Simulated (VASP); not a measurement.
ZnO: single point with PBE+D3(BJ)

The system is ZnO, a slab with vacuum.

```xyz
2
Lattice="3.2713 0.0000 0.0000 -1.6356 2.8330 0.0000 0.0000 0.0000 20.3760" Properties=species:S:1:pos:R:3 pbc="T T T"
Zn    0.0000    1.8887   10.1880
O     1.6356    0.9443   10.1880
```

```json
{
  "Program": "VASP 6.6.1",
  "Task": "single point",
  "Functional": "PBE",
  "Dispersion": "D3(BJ)",
  "Potentials or basis": "VASP PAW PBE potentials, release 64 (Zn, O)",
  "Cutoff": "520 eV",
  "k mesh": "12 × 12 × 1",
  "Occupations": "gaussian, width 0.05 eV",
  "Spin": "no spin polarisation"
}
```

| Property | Result |
| --- | --- |
| Band gap on the k mesh | 1.66 eV, direct |
| Dispersion energy per atom | -0.082 eV |

Levels at points of the mesh, in eV from the valence-band top:
| k point | band 6 | band 7 | band 8 | band 9 | band 10 | band 11 | band 12 | band 13 |
| --- | --- | --- | --- | --- | --- | --- | --- | --- |
| (0.00, 0.00, 0.00) | -4.76 | -2.58 | 0.00 | 0.00 | 1.66 | 4.44 | 5.07 | 5.64 |
| (0.50, 0.00, 0.00) | -4.60 | -3.76 | -1.88 | -0.94 | 6.07 | 6.21 | 7.75 | 9.08 |

It took 2.5 min on 1 thread of Intel Xeon 8259CL (shared host), peak memory 0.32 GiB.
